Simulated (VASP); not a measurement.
Write the native input for VASP 6.6.1 that does the following.

```yaml
Task: single point
Functional: PBE
Potentials_or_basis: VASP PAW PBE potentials, release 64 (Ge_d)
Cutoff: 410 eV
k_mesh: 12 × 12 × 12
Occupations: gaussian, width 0.1 eV
Spin: no spin polarisation
Dipole_correction: no
k_mesh_for_the_DOS: 18 × 18 × 18
Occupations_for_the_DOS: tetrahedron
Further_INCAR_settings: ALGO = Normal; EDIFF = 1e-06; NBANDS = 21
```

The system is Ge.

```xyz
2
Lattice="0.0000 2.8808 2.8808 2.8808 0.0000 2.8808 2.8808 2.8808 0.0000" Properties=species:S:1:pos:R:3 pbc="T T T"
Ge    0.0000    0.0000    0.0000
Ge    1.4404    1.4404    1.4404
```

The input as run:

POSCAR

```
Ge
1.0
    0.0000000000      2.8807770249      2.8807770249
    2.8807770249      0.0000000000      2.8807770249
    2.8807770249      2.8807770249      0.0000000000
Ge
2
Direct
    0.0000000000      0.0000000000      0.0000000000
    0.2500000000      0.2500000000      0.2500000000
```

INCAR.step1

```
  ALGO = Normal
  EDIFF = 1E-6
  ENCUT = 410
  GGA = PE
  GGA_COMPAT = F
  ISIF = 2
  ISMEAR = 0
  LASPH = T
  LCHARG = T
  LORBIT = 11
  LREAL = F
  LWAVE = F
  NBANDS = 21
  NEDOS = 2001
  NELM = 120
  PREC = Accurate
  SIGMA = 0.1
```

KPOINTS.step1

```
k-points
0
Gamma
  12 12 12
```

INCAR.step2

```
  ALGO = Normal
  EDIFF = 1E-6
  ENCUT = 410
  GGA = PE
  GGA_COMPAT = F
  ICHARG = 11
  ISIF = 2
  ISMEAR = -5
  LASPH = T
  LCHARG = F
  LORBIT = 10
  LREAL = F
  LWAVE = F
  NBANDS = 21
  NEDOS = 1001
  NELM = 120
  PREC = Accurate
  SIGMA = 0.1
```

KPOINTS.step2

```
k-points
0
Gamma
  18 18 18
```

Potentials or basis: VASP PAW PBE potentials, release 64 (Ge_d).

Command:

```console
$ cat potpaw_PBE.64/Ge_d/POTCAR > POTCAR
$ cp INCAR.step1 INCAR
$ cp KPOINTS.step1 KPOINTS
$ mpirun -np 1 vasp_std > vasp.out
$ cp INCAR.step2 INCAR
$ cp KPOINTS.step2 KPOINTS
$ mpirun -np 1 vasp_std > vasp.out
```

It gave:

| Quantity | Value |
| --- | --- |
| Valence electrons inside the program's atomic spheres | Ge 12.36 |

It used 130 s of CPU time on 1 thread of Intel Xeon 8481C, with other jobs on the host.
